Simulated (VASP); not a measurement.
Wanted: the native input for a VASP 6.6.1 run.

- Task: single point
- Functional: PBE
- Dispersion: D3(BJ)
- Potentials or basis: VASP PAW PBE potentials, release 64 (Zr_sv, F)
- Cutoff: 520 eV
- k mesh: 12 × 12 × 8
- Occupations: gaussian, width 0.02 eV
- Spin: no spin polarisation
- Dipole correction: no
- Further INCAR settings: ALGO = Normal; EDIFF = 1e-06; NBANDS = 20

The structure of ZrF2 lies in POSCAR:

```
ZrF2
1.0
    3.2013648230      0.0000000000      0.0000000000
   -1.6006824115      2.7724632635      0.0000000000
    0.0000000000      0.0000000000      5.4239694782
Zr F
1 2
Direct
    0.3333333333      0.6666666667      0.1955550934
    0.0000000000      0.0000000000      0.9489690816
    0.3333333333      0.6666666667      0.5446415250
```

One way to write it, as run:

INCAR

```
SYSTEM = ZrF2
PREC     = Accurate       ! precision mode
ENCUT    = 520            ! plane-wave cutoff, eV
EDIFF    = 1E-6           ! SCF threshold, eV
ISMEAR   = 0              ! smearing method
SIGMA    = 0.02           ! smearing width, eV
LREAL    = .FALSE.        ! projectors in reciprocal space
LASPH    = .TRUE.         ! aspherical terms in the spheres
NELM     = 100            ! most SCF steps
ALGO     = Normal         ! electronic algorithm
ISIF     = 2              ! what is computed and relaxed
LWAVE    = .FALSE.        ! write WAVECAR
LCHARG   = .FALSE.        ! write CHGCAR
GGA      = PE             ! functional
IVDW     = 12             ! dispersion correction
NBANDS   = 20             ! bands
```

KPOINTS

```
regular mesh
0
G
  12 12 8
  0 0 0
```

Potentials or basis: VASP PAW PBE potentials, release 64 (Zr_sv, F).

Command:

```console
$ cat potpaw_PBE.64/Zr_sv/POTCAR potpaw_PBE.64/F/POTCAR > POTCAR
$ mpirun -np 1 vasp_std > vasp.out
```

It gave:

The pressure is 0.2 GPa. The largest force is 0.168 eV/Å, the band gap on the k mesh is 0.33 eV (least direct gap 0.81 eV) and the dispersion energy per atom is -0.157 eV.

Wall time 68 s on 1 thread of Intel(R) Xeon(R) Platinum 8488C (Sapphire Rapids), with other jobs on the host, peak memory 0.25 GiB.
